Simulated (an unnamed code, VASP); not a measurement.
# One calculation of Zn3Bi2, two programs

Contents of INCAR:

```
PREC = Accurate
ENCUT = 600
EDIFF = 1E-6
ISMEAR = 0
SIGMA = 0.1
LREAL = F
LASPH = T
NELM = 100
ALGO = Fast
ISIF = 3
LWAVE = F
LCHARG = F
GGA = PE
IBRION = 2
NSW = 90
EDIFFG = -0.04
```

KPOINTS

```
regular mesh
0
Gamma
  4 4 4
```

The input POSCAR:

```
Zn3Bi2
1.0
    4.0313408300      0.0000000000      0.0000000000
    0.0000000000      4.0313408300      0.0000000000
    0.0000000000      0.0000000000      5.9376766000
Zn Bi
3 2
Direct
    0.5000000000      0.0000000000      0.9934612500
    0.0000000000      0.5000000000      0.9934612500
    0.0000000000      0.0000000000      0.2721384500
    0.0000000000      0.0000000000      0.7211286400
    0.5000000000      0.5000000000      0.2898103300
```

Input for the unnamed code:

```yaml
crystal:
  lattice:
    - [4.03134083, 0.0, 0.0]
    - [0.0, 4.03134083, 0.0]
    - [0.0, 0.0, 5.9376766]
  atoms:
    - { symbol: Zn, position: [0.5, 0.0, 0.99346125] }
    - { symbol: Zn, position: [0.0, 0.5, 0.99346125] }
    - { symbol: Zn, position: [0.0, 0.0, 0.27213845] }
    - { symbol: Bi, position: [0.0, 0.0, 0.72112864] }
    - { symbol: Bi, position: [0.5, 0.5, 0.28981033] }
basis:
  ecutwfc: 420
kpoints:
  mp_grid: { grid: [4, 4, 4] }
hamiltonian:
  xc: pbe
scf:
  occupations: { method: gaussian, width: 0.1 }
  lower_state_search: "off"
output:
  forces: true
  stress: true
  eigenvalues: true
relax:
  adjacent_minimum: "off"
  f_tol: 0.04
  max_steps: 70
  cell: { stress_tol: 0.4 }
```

Change from the starting cell: species swapped into the Cu3Te2 type (P4mm, No. 99).

Alike in both runs: task relaxation of cell and atoms; functional PBE; k mesh 4 × 4 × 4; occupations gaussian, width 0.1 eV; no spin polarisation.

|  | VASP | unnamed code |
| --- | --- | --- |
| version | VASP 6.6.1 | unnamed code |
| potentials or method | VASP PAW PBE potentials, release 64 (Zn, Bi_d) | scalar-relativistic, plane waves, PAW |
| plane-wave cutoff (eV) | 600 | 420 |
| valence electrons in the cell | 66 | 66 |

```tsv
	VASP	unnamed code	unnamed code less VASP
gap on the k mesh at the Fermi level, each at its own relaxed structure (eV)	none	none	-
relaxed volume (Å³/atom)	24.32	24.08	-0.239
relaxed length of the cell vector where the two differ most in proportion (Å)	4.287	4.270	-0.0169
```

A gap of «none» marks a metal or a gap that the smearing closes.

The k mesh is coarse, so the values compare programs but aren't converged. Neither program's run includes spin-orbit coupling. Noted on VASP's run: the volume moved by over 15 %.

Wall times: PBE cell relaxation in the unnamed code, 72 s on one thread of AMD EPYC 7R13 (Zen 3). The times give a sense of scale, and aren't a controlled comparison. The hosts were shared, so the times are rough. The unnamed code was a development build.
